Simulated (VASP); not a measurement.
Input of a VASP 6.6.1 run:

File INCAR:

```
SYSTEM = Ni
ALGO = Normal ; EDIFF = 1E-6
ENCUT = 520 ; ISIF = 2
ISMEAR = -1 ; LASPH = .TRUE.
LCHARG = .FALSE. ; LREAL = .FALSE.
LWAVE = .FALSE. ; NBANDS = 17
NELM = 100 ; PREC = Accurate
SIGMA = 0.1
```

The input KPOINTS:

```
k-points
0
G
  12 12 12
  0 0 0
```

File POSCAR:

```
Ni
1.0
    0.0000000000      2.5006340448      2.5006340448
    2.5006340448      0.0000000000      2.5006340448
    2.5006340448      2.5006340448      0.0000000000
Ni
2
Direct
    0.1250000000      0.1250000000      0.1250000000
    0.8750000000      0.8750000000      0.8750000000
```

Potentials or basis: VASP PAW LDA potentials, release 64 (Ni).

Run with:

```bash
$ cat potpaw_LDA.64/Ni/POTCAR > POTCAR
$ mpirun -np 1 vasp_std > vasp.out
```

Task: Estimate the pressure.

Result: -4.4 GPa.

Task: What does it give for the band gap on the k mesh?

Result: Zero (band 10 reaches 4.83 eV, above the bottom of band 11 at 4.51 eV).

Caveat: the run has no spin polarisation. Spin polarisation is off, so any magnetic state and its effect on volume and gap are missing.

Timing: the LDA single point behind this (2 atoms in its input) took 14 s on one MPI rank of Intel Xeon 6975P-C (Granite Rapids). The host was shared with other jobs, which can slow a run.
